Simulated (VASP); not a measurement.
Here is a VASP 6.6.1 calculation.

Contents of INCAR:

```
PREC = Accurate ; ENCUT = 520
EDIFF = 1E-6 ; ISMEAR = 0
SIGMA = 0.1 ; LREAL = Auto
LASPH = True ; NELM = 100
ALGO = Fast ; ISIF = 2
LWAVE = False ; LCHARG = False
LDIPOL = True ; IDIPOL = 3
DIPOL = 0.5 0.5 0.253 ; GGA = PE
NBANDS = 149 ; KPAR = 4
```

The input KPOINTS:

```
regular mesh
0
Gamma
  2 12 1
```

POSCAR

```
Pt
1.0
   16.8437670130      0.0000000000      0.0000000000
   -1.4036472511      2.4311883548      0.0000000000
    0.0000000000      0.0000000000     21.1685854506
Pt
26
Direct
    0.0000000000      0.0000000000      0.0708597182
    0.0555555556      0.6666666668      0.1791402818
    0.1073260578      0.3219781734      0.2867705581
    0.1666666667      1.0000000001      0.0708597182
    0.2222222222      0.6666666666      0.1791402818
    0.2779776002      0.3339328005      0.2868285667
    0.3333333333      0.9999999999      0.0708597182
    0.3888888889      0.6666666667      0.1791402818
    0.4432601609      0.3297804827      0.2867958184
    0.5000000000      0.0000000000      0.0708597182
    0.5555555556      0.6666666668      0.1791402818
    0.6099710425      0.3299131276      0.2854104603
    0.6666666667      1.0000000001      0.0708597182
    0.7222222222      0.6666666666      0.1791402818
    0.7762663531      0.3287990592      0.2857957107
    0.8333333333     -0.0000000001      0.0708597182
    0.8888888889      0.6666666667      0.1791402818
    0.9420105497      0.3260316492      0.2888421903
   -0.0201226893     -0.0603680680      0.4001662476
    0.1695047884      0.0085143652      0.3882955422
    0.3428962787      0.0286888361      0.3993135011
    0.5019098416      0.0057295247      0.3957112586
    0.6612416724     -0.0162749829      0.3954541213
    0.8196818231     -0.0409545308      0.3965386782
    0.0663271986      0.6989815957      0.4910453888
    0.2257137808      0.6771413425      0.4945087366
```

Potentials or basis: VASP PAW PBE potentials, release 64 (Pt).

The run is started by

```sh
$ cat potpaw_PBE.64/Pt/POTCAR > POTCAR
$ mpirun -np 4 vasp_std > vasp.out
```

Problem. What does it give for the band gap on the k mesh?

Solution. Zero (bands 130 and 131 overlap by 0.80 eV).

Problem. Predict the largest force.

Solution. 0.248 eV/Å.

Forces in eV/Å, atoms in the order of the input:
```
Pt  -0.021 -0.012 -0.041
Pt  -0.039 -0.022  0.239
Pt  -0.004 -0.002  0.007
Pt   0.051  0.029 -0.064
Pt  -0.034 -0.020  0.011
Pt  -0.012 -0.007  0.003
Pt   0.065  0.038 -0.066
Pt  -0.052 -0.030  0.176
Pt  -0.008 -0.005 -0.003
Pt   0.026  0.015 -0.074
Pt  -0.119 -0.069 -0.033
Pt   0.002  0.001 -0.011
Pt   0.038  0.022 -0.093
Pt   0.028  0.016 -0.036
Pt   0.003  0.002 -0.002
Pt  -0.069 -0.040 -0.076
Pt   0.146  0.084  0.183
Pt   0.006  0.003 -0.001
Pt  -0.002 -0.001 -0.009
Pt   0.002  0.001  0.000
Pt   0.005  0.003 -0.019
Pt  -0.002 -0.001 -0.014
Pt   0.000  0.000 -0.010
Pt   0.001  0.000 -0.021
Pt   0.013  0.007 -0.024
Pt  -0.022 -0.013 -0.024
```

Caveat: spin-orbit coupling is left out, which moves the levels of the heavy elements.

The PBE single point behind this (26 atoms in its input) took 50 min (wall time) on 4 MPI ranks of virtual AMD Turin. The host was shared with other jobs.
